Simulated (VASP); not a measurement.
**MoS2 (v_n3.pb): single point with PBEsol+D4**

MoS2 (v_n3.pb), a slab with vacuum:

```
S Mo
1.0
     3.12517    0.00000    0.00000
    -1.56259    2.70648    0.00000
     0.00000    0.00000   25.15673
S Mo
2 1
Direct
  0.66667 0.33333 0.58089
  0.66667 0.33333 0.70596
  0.33333 0.66667 0.64387
```

```json
{"Program": "VASP 6.6.1", "Task": "single point", "Functional": "PBEsol", "Dispersion": "D4", "Potentials or basis": "VASP PAW PBE potentials, release 64 (S, Mo_sv)", "Cutoff": "400 eV", "k mesh": "12 × 12 × 1", "Occupations": "gaussian, width 0.04 eV", "Spin": "no spin polarisation", "Dipole correction": "yes", "Further INCAR settings": "ALGO = Normal; EDIFF = 1e-06; NBANDS = 20; NELMDL = -8"}
```

```yaml
Largest_force: 0.401 eV/Å
Band_gap_on_the_k_mesh: 1.89 eV, direct
Dispersion_energy_per_atom: -0.171 eV
```

Forces on the atoms (eV/Å):
```
S    0.000  0.000  0.401
S    0.000  0.000 -0.056
Mo   0.000  0.000 -0.344
```

Levels at points of the mesh, in eV from the valence-band top:
```csv
k point,band 10,band 11,band 12,band 13,band 14,band 15,band 16,band 17
"(0.00, 0.00, 0.00)",-1.96,-1.39,-1.39,-0.19,2.91,2.91,3.16,3.16
"(0.50, 0.00, 0.00)",-3.16,-2.02,-0.83,-0.68,2.47,2.94,3.93,4.45
```

Wall time 56 s on 1 thread of Intel(R) Xeon(R) 6975P-C (Granite Rapids) (shared host), peak memory 0.25 GiB.

Caveat: the PAW data sets were made with another functional, which shifts forces and pressure a little.
